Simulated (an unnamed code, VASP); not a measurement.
# Rh: VASP beside the unnamed code

```
Rh
1.0
     2.48735    0.00000    0.00000
    -1.24368    2.15411    0.00000
     0.00000    0.00000    4.34862
Rh
2
Direct
  0.66667 0.33333 0.75000
  0.33333 0.66667 0.25000
```

Change from the starting cell: strain -0.080 along x and y, +0.000 along z, atoms carried along.

Alike in both runs: task single point; functional r2SCAN; k mesh 24 × 24 × 14; occupations gaussian, width 0.15 eV; no spin polarisation.

|  | VASP | unnamed code |
| --- | --- | --- |
| version | VASP 6.6.1 | unnamed code |
| potentials or method | VASP PAW PBE potentials, release 64 (Rh_pv) | scalar-relativistic, plane waves, PAW |
| plane-wave cutoff (eV) | 520 | 500 |
| valence electrons in the cell | 30 | 34 |

The unnamed code gave:

- gap on the k mesh at the Fermi level (eV): none
- pressure (GPa): 73.8
- traceless stress, the component that is largest in VASP (GPa): -28.34

**Question.** Estimate VASP's values.

**Answer.** gap on the k mesh at the Fermi level (eV): none; pressure (GPa): 76.4; traceless stress, the component that is largest in VASP (GPa): -28.75.

VASP's potentials were made for PBE, not for r2SCAN. A gap of «none» marks a metal or a gap that the smearing closes. Both programs put the cell under a high pressure, so it lies far from rest at this level. VASP's potentials hold 30 valence electrons a cell and the unnamed code's 34, so a difference there can come from the potentials and not from the codes.

Noted on VASP's run: the cell as given lies far from equilibrium.

Run times:

- unnamed code: 6.2 s of wall time on 2 threads of an Intel Xeon 6975P-C (Granite Rapids), started by `dft run input.yaml --threads 2 --pin off --max-ram 5120MiB --backend cpu --events-out ev --progress --plain --runs-dir out`.

Each run was timed once on a shared host, so it is rough. A run may also have computed things that aren't shown. The unnamed code was a development build. These times show the scale of the cost.
